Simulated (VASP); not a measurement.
# NiO (Fm-3m) in VASP: notebook, part 2 of 2

VASP 6.6.1. Earlier steps stand in the parts before.

### 4 Single point, PBE, collinear spin, ferromagnetic start (9.49 Å³/atom)

INCAR

```
SYSTEM = NiO
ALGO = Normal
EDIFF = 1E-7
ENCUT = 520
GGA = PE
ISIF = 2
ISMEAR = 0
ISPIN = 2
LASPH = .TRUE.
LCHARG = .TRUE.
LELF = .TRUE.
LMAXMIX = 4
LORBIT = 11
LREAL = .FALSE.
LVHAR = .TRUE.
LWAVE = .FALSE.
MAGMOM = 1.62 0
NBANDS = 19
NELM = 150
PREC = Accurate
SIGMA = 0.05
```

KPOINTS

```
k-points
0
G
  8 8 8
  0 0 0
```

POSCAR

```
NiO
1.0
    0.0000000000      2.1169275543      2.1169275543
    2.1169275543      0.0000000000      2.1169275543
    2.1169275543      2.1169275543      0.0000000000
Ni O
1 1
Direct
    0.0000000000      0.0000000000      0.0000000000
    0.5000000000      0.5000000000      0.5000000000
```

Potentials or basis: VASP PAW PBE potentials, release 64 (Ni, O).

The run is started by

```
> cat potpaw_PBE.64/Ni/POTCAR potpaw_PBE.64/O/POTCAR > POTCAR
> mpirun -np 1 vasp_std > vasp.out
```

OUTCAR:

```text
SYSTEM = NiO
   EDIFF = 1E-7
   ENCUT = 520
   GGA = PE
   ISIF = 2
   ISMEAR = 0
   ISPIN = 2
   LASPH = .TRUE.
   LORBIT = 11
   LREAL = .FALSE.
   NELM = 150
   PREC = Accurate

 ion  position               nearest neighbor table
   1  0.000  0.000  0.000-   2 2.12   2 2.12   2 2.12   2 2.12   2 2.12   2 2.12
   2  0.500  0.500  0.500-   1 2.12   1 2.12   1 2.12   1 2.12   1 2.12   1 2.12

  LATTYP: Found a face centered cubic cell.
 ALAT       =     4.2338551086

  Lattice vectors:

 A1 = (   0.0000000000,   2.1169275543,   2.1169275543)
 A2 = (   2.1169275543,   0.0000000000,   2.1169275543)
 A3 = (   2.1169275543,   2.1169275543,   0.0000000000)

Analysis of symmetry for initial positions (statically):
=====================================================================
 Subroutine PRICEL returns:
 Original cell was already a primitive cell.

 Routine SETGRP: Setting up the symmetry group for a
 face centered cubic supercell.

 Subroutine GETGRP returns: Found 48 space group operations
 (whereof 48 operations were pure point group operations)
 out of a pool of 48 trial point group operations.

The static configuration has the point symmetry O_h .

Analysis of symmetry for dynamics (positions and initial velocities):
=====================================================================
 Subroutine PRICEL returns:
 Original cell was already a primitive cell.

 Routine SETGRP: Setting up the symmetry group for a
 face centered cubic supercell.

 Subroutine GETGRP returns: Found 48 space group operations
 (whereof 48 operations were pure point group operations)
 out of a pool of 48 trial point group operations.

The dynamic configuration has the point symmetry O_h .

Analysis of structural, dynamic, and magnetic symmetry:
=====================================================================
 Subroutine PRICEL returns:
 Original cell was already a primitive cell.

 Routine SETGRP: Setting up the symmetry group for a
 face centered cubic supercell.

 Subroutine GETGRP returns: Found 48 space group operations
 (whereof 48 operations were pure point group operations)
 out of a pool of 48 trial point group operations.

The overall configuration has the point symmetry O_h .

 Subroutine INISYM returns: Found 48 space group operations
 (whereof 48 operations are pure point group operations),
 and found     1 'primitive' translations

----------------------------------------------------------------------------------------

                                     Primitive cell

  volume of cell :      18.9735

  direct lattice vectors                    reciprocal lattice vectors
     0.000000000  2.116927554  2.116927554    -0.236191361  0.236191361  0.236191361
     2.116927554  0.000000000  2.116927554     0.236191361 -0.236191361  0.236191361
     2.116927554  2.116927554  0.000000000     0.236191361  0.236191361 -0.236191361

  length of vectors
     2.993787658  2.993787658  2.993787658     0.409095437  0.409095437  0.409095437

  position of ions in fractional coordinates (direct lattice)
     0.000000000  0.000000000  0.000000000
     0.500000000  0.500000000  0.500000000

  ion indices of the primitive-cell ions
   primitive index   ion index
                 1           1
                 2           2

----------------------------------------------------------------------------------------
[... 60 lines left out ...]
 SYSTEM =  NiO
   PREC   = accura    normal or accurate (medium, high low for compatibility)
   ISTART =      0    job   : 0-new  1-cont  2-samecut
   ICHARG =      2    charge: 1-file 2-atom 10-const
   ISPIN  =      2    spin polarized calculation?
   LNONCOLLINEAR =      F non collinear calculations
   LSORBIT =      F    spin-orbit coupling
   LASPH  =      T    aspherical Exc in radial PAW
   ENCUT  =  520.0 eV  38.22 Ry    6.18 a.u.   5.57  5.57  5.57*2*pi/ulx,y,z
   NELM   =    150;   NELMIN=  2; NELMDL= -5     # of ELM steps
   EDIFF  = 0.1E-06   stopping-criterion for ELM
   LREAL  =      F    real-space projection
   EDIFFG = 0.1E-05   stopping-criterion for IOM
   NSW    =      0    number of steps for IOM
   IBRION =     -1    ionic relax: 0-MD 1-quasi-New 2-CG
   NFREE  =      0    steps in history (QN), initial steepest desc. (CG)
   ISIF   =      2    stress and relaxation
   ISYM   =      2    0-nonsym 1-usesym 2-fastsym
   POTIM  = 0.5000    time-step for ionic-motion
   TEBEG  =    0.0;   TEEND  =   0.0 temperature during run
   PSTRESS=    0.0 pullay stress
   NELECT =      16.0000    total number of electrons
   NUPDOWN=      -1.0000    fix difference up-down
   EMIN   =  10.00;   EMAX   =-10.00  energy-range for DOS
   EFERMI =   0.00;   METHOD = LEGACY
   ISMEAR =     0;   SIGMA  =   0.05  broadening in eV -4-tet -1-fermi 0-gaus
   EFERMI_NEDOS =   21; number of points for ismear=-14 and -15
   IALGO  =     38    algorithm
   IMIX   =      4    mixing-type and parameters
     AMIX     =   0.40;   BMIX     =  1.00
     AMIX_MAG =   1.60;   BMIX_MAG =  1.00
  volume/ion in A,a.u.               =       9.49        64.02
  Fermi-wavevector in a.u.,A,eV,Ry     =   1.546674  2.922790 32.547870  2.392201
  Thomas-Fermi vector in A             =   2.651877
   LORBIT       =     11    0 simple, 1 ext, 2 COOP (PROOUT), +10 PAW based schemes
   GGA     = PE    functional components
   LHFCALC =     F    Hartree Fock is set to
   AEXX    =    0.0000 exact exchange contribution
   IVDW    =     0    specifies the selected vdW correction
   LEPSILON=     F    determine dielectric tensor
   LRPA    =     F    only Hartree local field effects (RPA)
 spin polarized calculation
 Gauss-broadening in eV      SIGMA  =   0.05
  energy-cutoff  :      520.00
  volume of cell :       18.97
 maximum number of plane-waves:       531
 NGX is ok and might be reduce to    24

 number of electron      16.0000016 magnetization       1.8573699

 Free energy of the ion-electron system (eV)
  ---------------------------------------------------
  ext. energy  EPLUGINS =         0.00000000
  ---------------------------------------------------
  free energy    TOTEN  =       -11.48138421 eV

  energy without entropy =      -11.48070502  energy(sigma->0) =      -11.48104462

 E-fermi :   7.3356     XC(G=0): -12.4412

 val. band max:        7.3311552231   @ k =  -0.2500   0.2500   0.0000
 cond. band min:       7.3911320818   @ k =   0.3750   0.2500   0.1250
 fundamental gap:      0.0599768588
 Fermi energy:         7.3355885492

 spin component 1

 k-point     1 :       0.0000    0.0000    0.0000
  band No.  band energies     occupation
      1     -12.6656      1.00000
      2       4.1358      1.00000
      3       4.1358      1.00000
      4       4.4972      1.00000
      5       4.4972      1.00000
      6       4.4972      1.00000
[... 517 lines left out ...]
     18      37.1814      0.00000
     19      37.8982      0.00000

 [... further k-points ...]

 spin component 2

 k-point     1 :       0.0000    0.0000    0.0000
  band No.  band energies     occupation
      1     -12.1825      1.00000
      2       5.0524      1.00000
      3       5.0524      1.00000
      4       5.0524      1.00000
      5       5.5428      1.00000
      6       5.5431      1.00000
[... 517 lines left out ...]
     18      37.6413      0.00000
     19      38.3840      0.00000

 [... further k-points ...]
[... 5 lines left out ...]
  --------------------------------------------------------------------------------------
  -------------------------------------------------------------------------------------
  Total       -0.2307220     -0.2307220     -0.2307220     -0.0000000      0.0000000      0.0000000
  in kB      -19.4828097    -19.4828097    -19.4828097     -0.0000000      0.0000000      0.0000000
  external PRESSURE =     -19.4828097 kB  Pullay stress =       0.0000000 kB

 VOLUME and BASIS-vectors are now :
 -----------------------------------------------------------------------------
  energy-cutoff  :      520.00
  volume of cell :       18.97
      direct lattice vectors                 reciprocal lattice vectors
     0.000000000  2.116927554  2.116927554    -0.236191361  0.236191361  0.236191361
     2.116927554  0.000000000  2.116927554     0.236191361 -0.236191361  0.236191361
     2.116927554  2.116927554  0.000000000     0.236191361  0.236191361 -0.236191361

 POSITION                                       TOTAL-FORCE (eV/Angst)
 -----------------------------------------------------------------------------------
      0.00000      0.00000      0.00000         0.000000     -0.000000      0.000000
      2.11693      2.11693      2.11693         0.000000      0.000000     -0.000000
 -----------------------------------------------------------------------------------
    total drift:                                0.000000     -0.000000     -0.000000

  FREE ENERGIE OF THE ION-ELECTRON SYSTEM (eV)
  ---------------------------------------------------
  free  energy   TOTEN  =       -11.4813842150 eV

  energy  without entropy=      -11.4807050191  energy(sigma->0) =      -11.48104462

 total charge

# of ion       s       p       d       tot
------------------------------------------
    1        0.320   0.375   8.211   8.907
    2        1.556   3.407   0.000   4.963
--------------------------------------------------
tot          1.876   3.783   8.211  13.870

 magnetization (x)

# of ion       s       p       d       tot
------------------------------------------
    1        0.011   0.015   1.489   1.514
    2        0.027   0.268   0.000   0.295
--------------------------------------------------
tot          0.038   0.283   1.489   1.809
```

Wall time 15 s (1 thread of Intel Xeon 6975P-C (Granite Rapids), shared host); peak memory 0.15 GiB.

Results:

* Free energy: -11.4814 eV
* Pressure: -1.9 GPa
* Net moment: 1.86 μB per cell
* Site moments: Ni +1.51; O +0.29 μB
* Valence electrons inside the program's atomic spheres: Ni 8.91; O 4.96

Caveat: a cell with one magnetic atom can't hold antiferromagnetic order, which such compounds often take; semilocal functionals often make such compounds metallic where correlation or magnetic order opens a gap, which also shifts bond lengths.

### 5 Single point, PBE, collinear spin, ferromagnetic start (9.39 Å³/atom)

INCAR

```
ALGO = Normal
EDIFF = 1E-6
ENCUT = 520
GGA = PE
ISIF = 2
ISMEAR = 0
ISPIN = 2
LASPH = T
LCHARG = F
LMAXMIX = 4
LORBIT = 11
LREAL = F
LWAVE = F
MAGMOM = 1.65 0
NBANDS = 19
NELM = 150
PREC = Accurate
SIGMA = 0.05
```

KPOINTS

```
k-points
0
Gamma
  8 8 8
```

POSCAR

```
NiO
1.0
    0.0000000000      2.1099651944      2.1099651944
    2.1099651944      0.0000000000      2.1099651944
    2.1099651944      2.1099651944      0.0000000000
Ni O
1 1
Direct
    0.0000000000      0.0000000000      0.0000000000
    0.5000000000      0.5000000000      0.5000000000
```

The run is started by

```
> cat potpaw_PBE.64/Ni/POTCAR potpaw_PBE.64/O/POTCAR > POTCAR
> mpirun -np 1 vasp_std > vasp.out
```

Run time: 13 s. Hardware: 1 thread of Intel Xeon 6975P-C (Granite Rapids), shared host; peak memory 0.15 GiB.

The run converged. Its results:

| Quantity | Value |
| --- | --- |
| Free energy | -11.4824 eV |
| Pressure | -0.2 GPa |
| Net moment | 1.85 μB per cell |
| Site moments | Ni +1.51; O +0.29 μB |
| Valence electrons inside the program's atomic spheres | Ni 8.92; O 4.97 |

Levels at points of the mesh, in eV from the Fermi level:
Spin up:
```
           k point  band 5  band 6  band 7  band 8  band 9  band 10  band 11  band 12  band 13  band 14
(0.00, 0.00, 0.00)   -2.89   -2.89   -2.67   -2.67   -2.67     1.33    17.73    18.65    18.65    18.65
(0.50, 0.00, 0.00)   -2.04   -2.04   -1.51    0.15    0.15     5.50     9.64    13.77    13.77    20.85
(0.50, 0.50, 0.00)   -3.48   -2.90   -2.40   -1.74   -1.74     5.89    10.34    12.05    16.20    16.20
```
Spin down:
```
           k point  band 4  band 5  band 6  band 7  band 8  band 9  band 10  band 11
(0.00, 0.00, 0.00)   -2.33   -1.82   -1.82   -1.82   -0.55   -0.55     1.70    17.65
(0.50, 0.00, 0.00)   -4.58   -0.98   -0.98   -0.61    2.16    2.16     5.68    10.19
(0.50, 0.50, 0.00)   -3.65   -2.74   -0.80   -0.80   -0.15    0.33     6.36    10.72
```

Caveat: a cell with one magnetic atom can't hold antiferromagnetic order, which such compounds often take; semilocal functionals often make such compounds metallic where correlation or magnetic order opens a gap, which also shifts bond lengths.

### 6 Single point, r2SCAN

This run uses another cell than the first one: it holds 2 atoms, not 4.

POSCAR

```
NiO
1.0
    0.0000000000      2.0943165011      2.0943165011
    2.0943165011      0.0000000000      2.0943165011
    2.0943165011      2.0943165011      0.0000000000
Ni O
1 1
Direct
    0.0000000000      0.0000000000      0.0000000000
    0.5000000000      0.5000000000      0.5000000000
```

INCAR.step1

```
SYSTEM = NiO
PREC = Accurate ; ENCUT = 520
ISMEAR = 0 ; SIGMA = 0.05
LREAL = .False. ; LASPH = .True.
NELM = 60 ; NBANDS = 15
GGA = PE ; ALGO = Normal
EDIFF = 1E-4 ; LWAVE = .True.
LCHARG = .False.
```

INCAR.step2

```
SYSTEM = NiO
PREC = Accurate ; ENCUT = 520
EDIFF = 1E-7 ; ISMEAR = 0
SIGMA = 0.05 ; LREAL = .False.
LASPH = .True. ; NELM = 60
ALGO = Normal ; ISIF = 2
LWAVE = .False. ; LCHARG = .True.
METAGGA = R2SCAN ; LMIXTAU = .True.
LELF = .True. ; LVHAR = .True.
NBANDS = 15 ; ISTART = 1
```

KPOINTS

```
regular mesh
0
Gamma
  14 14 14
  0 0 0
```

Potentials or basis: VASP PAW PBE potentials, release 64 (Ni, O).

The run is started by

```
> cat potpaw_PBE.64/Ni/POTCAR potpaw_PBE.64/O/POTCAR > POTCAR
> cp INCAR.step1 INCAR
> mpirun -np 1 vasp_std > vasp.out
> cp INCAR.step2 INCAR
> mpirun -np 1 vasp_std > vasp.out
```

OUTCAR:

```text
SYSTEM = NiO
   PREC = Accurate
   ENCUT = 520
   EDIFF = 1E-7
   ISMEAR = 0
   LREAL = .False.
   LASPH = .True.
   NELM = 60
   ISIF = 2
   METAGGA = R2SCAN
   ISTART = 1

 ion  position               nearest neighbor table
   1  0.000  0.000  0.000-   2 2.09   2 2.09   2 2.09   2 2.09   2 2.09   2 2.09
   2  0.500  0.500  0.500-   1 2.09   1 2.09   1 2.09   1 2.09   1 2.09   1 2.09

  LATTYP: Found a face centered cubic cell.
 ALAT       =     4.1886330022

  Lattice vectors:

[... 621 lines left out ...]

  FORCE on cell =-STRESS in cart. coord.  units (eV):
  Direction    XX          YY          ZZ          XY          YZ          ZX
  --------------------------------------------------------------------------------------
  -------------------------------------------------------------------------------------
  Total       -1.3077655     -1.3077655     -1.3077655      0.0000000      0.0000000      0.0000000
  in kB     -114.0469103   -114.0469103   -114.0469103      0.0000000      0.0000000      0.0000000
  external PRESSURE =    -114.0469103 kB  Pullay stress =       0.0000000 kB

 VOLUME and BASIS-vectors are now :
 -----------------------------------------------------------------------------
  energy-cutoff  :      520.00
  volume of cell :       18.37
      direct lattice vectors                 reciprocal lattice vectors
     0.000000000  2.094316501  2.094316501    -0.238741374  0.238741374  0.238741374
     2.094316501  0.000000000  2.094316501     0.238741374 -0.238741374  0.238741374
     2.094316501  2.094316501  0.000000000     0.238741374  0.238741374 -0.238741374

 POSITION                                       TOTAL-FORCE (eV/Angst)
 -----------------------------------------------------------------------------------
      0.00000      0.00000      0.00000        -0.000000      0.000000      0.000000
      2.09432      2.09432      2.09432         0.000000     -0.000000     -0.000000
 -----------------------------------------------------------------------------------
    total drift:                                0.000000     -0.000000     -0.000000

  FREE ENERGIE OF THE ION-ELECTRON SYSTEM (eV)
  ---------------------------------------------------
  free  energy   TOTEN  =       -19.2372233430 eV

  energy  without entropy=      -19.2347784762  energy(sigma->0) =      -19.23600091
```

OUTCAR.step1:

```text
SYSTEM = NiO
   PREC = Accurate
   ENCUT = 520
   ISMEAR = 0
   LREAL = .False.
   LASPH = .True.
[... 654 lines left out ...]
      0.00000      0.00000      0.00000         0.000000      0.000000      0.000000
      2.09432      2.09432      2.09432         0.000000      0.000000      0.000000
 -----------------------------------------------------------------------------------
    total drift:                                0.000000     -0.000000     -0.000000

  FREE ENERGIE OF THE ION-ELECTRON SYSTEM (eV)
  ---------------------------------------------------
  free  energy   TOTEN  =       -11.3758110090 eV

  energy  without entropy=      -11.3726704466  energy(sigma->0) =      -11.37424073
```

OSZICAR.step1:

```text
N       E                     dE             d eps       ncg     rms          rms(c)
DAV:   1     0.773175104481E+02    0.77318E+02   -0.76730E+03  3256   0.135E+03
DAV:   2    -0.943333697600E+01   -0.86751E+02   -0.76807E+02  3435   0.260E+02
DAV:   3    -0.135492713791E+02   -0.41159E+01   -0.40054E+01  3708   0.612E+01
DAV:   4    -0.135873105662E+02   -0.38039E-01   -0.38023E-01  3732   0.573E+00
DAV:   5    -0.135881075612E+02   -0.79700E-03   -0.79699E-03  3900   0.855E-01    0.128E+01
DAV:   6    -0.130197217602E+02    0.56839E+00   -0.13060E+01  3244   0.690E+01    0.151E+01
DAV:   7    -0.114440541263E+02    0.15757E+01   -0.63136E+00  3394   0.609E+01    0.480E+00
DAV:   8    -0.113786443585E+02    0.65410E-01   -0.38089E-01  4026   0.108E+01    0.177E+00
DAV:   9    -0.113765475792E+02    0.20968E-02   -0.29456E-02  3580   0.224E+00    0.264E-01
DAV:  10    -0.113758686129E+02    0.67897E-03   -0.38229E-03  3987   0.135E+00    0.102E-01
DAV:  11    -0.113758110090E+02    0.57604E-04   -0.51188E-04  4309   0.324E-01
   1 F= -.11375811E+02 E0= -.11374241E+02  d E =-.314056E-02
```

It took 50 s on 1 thread of Intel Xeon 6975P-C (Granite Rapids), shared host; peak memory 0.16 GiB.

What came out:

- Free energy: -19.2372 eV
- Pressure: -11.4 GPa
- Band gap on the k mesh: zero (bands 8 and 9 overlap by 2.78 eV)

Levels at points of the mesh, in eV from the Fermi level:
```csv
k point,band 6,band 7,band 8,band 9,band 10,band 11
"(0.00, 0.00, 0.00)",-2.18,-2.18,-1.46,-1.46,2.01,18.57
"(0.50, 0.00, 0.00)",-1.37,-1.00,1.33,1.33,6.17,10.70
"(0.50, 0.50, 0.00)",-1.15,-1.15,-1.07,-0.57,6.90,11.28
```

Caveat: the cell stands under tension; the PAW data sets were made with another functional, which shifts forces and pressure a little; the run has no spin polarisation; semilocal functionals often make such compounds metallic where correlation or magnetic order opens a gap, which also shifts bond lengths.

### 7 The runs side by side

```csv
level,spin,cell,k mesh,gap on the mesh (eV),pressure (GPa),moment (μB)
PBE,"collinear, ferromagnetic start","a = 2.950 Å, angles 60.0°, 2 atoms",8 × 8 × 8,none,6.7,1.83
PBE,"collinear, ferromagnetic start","a = 2.994 Å, angles 60.0°, 2 atoms",8 × 8 × 8,none,-1.9,1.86
PBE,"collinear, ferromagnetic start","a = 2.984 Å, angles 60.0°, 2 atoms",8 × 8 × 8,none,-0.2,1.85
r2SCAN,off,"a = 2.962 Å, angles 60.0°, 2 atoms",14 × 14 × 14,none,-11.4,-
```

Alike in all rows: task single point; potentials or basis VASP PAW PBE potentials, release 64 (Ni, O); cutoff (eV) 520; smearing gaussian 0.05 eV.

Caveats: semilocal functionals often make such compounds metallic where correlation or magnetic order opens a gap, which also shifts bond lengths; a cell with one magnetic atom can't hold antiferromagnetic order, which such compounds often take (at least some runs); the cell stands under pressure (at least some runs); the cell stands under tension (at least some runs); the PAW data sets were made with another functional, which shifts forces and pressure a little (at least some runs).

Total energies depend on the potentials used, so only differences within one code and one set of settings carry meaning.

### 8 How close it comes

Step 5. A measured gap of NiO is 4.3 eV (quoted in “Local correlations, non-local screening, multiplets, and band formation in NiO”, 2012, arxiv:1210.6675); the calculated 0.00 eV misses it by -4.30 eV. So large a miss can be the level of theory's own, or it may mean another phase, state or a wrong row. The value is that of PBE on a finite k mesh, which can miss the band edges, without temperature or zero-point motion. Semilocal functionals fall short of measured gaps as a rule. The run's magnetic order (collinear spin, ferromagnetic start) needn't be the measured crystal's.
